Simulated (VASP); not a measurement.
Ga:

```
Ga
1.0
     3.81696   -2.32663    0.00000
     3.81696    2.32663    0.00000
     0.00000    0.00000    4.48825
Ga
4
Direct
  0.99031 0.33445 0.25000
  0.33445 0.99031 0.75000
  0.00969 0.66555 0.75000
  0.66555 0.00969 0.25000
```

```yaml
Program: VASP 6.6.1
Task: relaxation of cell and atoms
Functional: PBE
Potentials_or_basis: VASP PAW PBE potentials, release 64 (Ga_d)
Cutoff: 500 eV
k_mesh: 10 × 10 × 10
Occupations: gaussian, width 0.1 eV
Spin: no spin polarisation
```

At the start: pressure 3.4 GPa; volume 19.93 Å³/atom.

Question: Where does the relaxation end?

Answer: Over 18 steps the energy falls by 14.8 meV/atom and the volume is 21.25 Å³/atom (+6.6 %); space group Cmcm (No. 63, to 0.1 Å) before and after.

The path:
| step | energy change (eV) | largest force (eV/Å) | pressure (GPa) | volume (Å³) |
| --- | --- | --- | --- | --- |
| 1 | 0.0000 | 0.0342 | 3.44 | 79.72 |
| 2 | -0.0569 | 0.0149 | 0.12 | 84.75 |
| 3 | -0.0571 | 0.0176 | -0.06 | 85.11 |
| 4 | -0.0581 | 0.0129 | -0.05 | 85.05 |
| 5 | -0.0591 | 0.0184 | 0.00 | 84.90 |
| 6 | -0.0591 | 0.0177 | 0.01 | 84.92 |
| 7 | -0.0591 | 0.0096 | -0.04 | 84.93 |
| 8 | -0.0592 | 0.0102 | -0.04 | 84.94 |
| 9 | -0.0592 | 0.0098 | 0.02 | 84.91 |
| 10 | -0.0593 | 0.0086 | 0.04 | 84.85 |
| 11 | -0.0592 | 0.0062 | 0.13 | 84.72 |
| 12 | -0.0593 | 0.0080 | 0.07 | 84.82 |
| 13 | -0.0593 | 0.0062 | 0.03 | 84.88 |
| 14 | -0.0593 | 0.0058 | 0.03 | 84.91 |
| 15 | -0.0593 | 0.0062 | -0.01 | 84.97 |
| 16 | -0.0593 | 0.0062 | 0.08 | 84.94 |
| 17 | -0.0593 | 0.0060 | 0.01 | 84.96 |
| 18 | -0.0594 | 0.0045 | -0.02 | 85.01 |

Final structure:
```yaml
crystal:
  lattice:
    - [3.89506, -2.34359, 0.00000]
    - [3.89506, 2.34359, 0.00000]
    - [0.00000, 0.00000, 4.65660]
  atoms:
    - { symbol: Ga, position: [0.99241, 0.33312, 0.25000] }
    - { symbol: Ga, position: [0.33312, 0.99241, 0.75000] }
    - { symbol: Ga, position: [0.00759, 0.66688, 0.75000] }
    - { symbol: Ga, position: [0.66688, 0.00759, 0.25000] }
```

Run time: the PBE cell relaxation behind this (4 atoms in its input) took 1.7 h (wall time) on one MPI rank of AMD EPYC 9755. Command: `mpirun -np 1 vasp_std > vasp.out`. The host was shared with other jobs.
